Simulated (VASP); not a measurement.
A run of VASP 6.6.1 is set up as follows.

INCAR

```
SYSTEM = Sb
PREC = Accurate ; ENCUT = 500
EDIFF = 1E-7 ; ISMEAR = -1
SIGMA = 0.1 ; LREAL = .False.
LASPH = .True. ; NELM = 120
ALGO = Normal ; ISIF = 8
LWAVE = .False. ; LCHARG = .False.
GGA = PS ; IBRION = 2
NSW = 80 ; EDIFFG = -0.03
GGA_COMPAT = .False. ; NELMIN = 4
```

Contents of KPOINTS:

```
regular mesh
0
Gamma
  6 6 6
  0 0 0
```

File POSCAR:

```
Sb
1.0
    2.1542000000      1.2437280000      3.7580000000
   -2.1542000000      1.2437280000      3.7580000000
    0.0000000000     -2.4874560000      3.7580000000
Sb
2
Direct
    0.2334900000      0.2334900000      0.2334900000
    0.7665100000      0.7665100000      0.7665100000
```

Potentials or basis: VASP PAW PBE potentials, release 64 (Sb).

The run is started by

```bash
$ cat potpaw_PBE.64/Sb/POTCAR > POTCAR
$ mpirun -np 1 vasp_std > vasp.out
```

(1) What does it give for the relaxed volume?

(2) Estimate the relaxed cell.

(3) Estimate the space group after relaxing (to 0.1 Å).

(4) What does it give for the band gap on the k mesh?

Results:

(1) 30.29 Å³/atom.

(2) a = 4.511 Å, b = 4.511 Å, c = 4.511 Å, α = 57.11°, β = 57.11°, γ = 57.11°.

(3) R-3m (No. 166).

(4) zero (bands 5 and 6 overlap by 0.28 eV).

Caveat: the PAW data sets were made with another functional, which shifts forces and pressure a little; spin-orbit coupling is left out, which moves the levels of the heavy elements.

The PBEsol cell relaxation behind this (2 atoms in its input) took 39 s on one MPI rank of Intel Xeon 8481C. The host was shared with other jobs, which can slow a run.
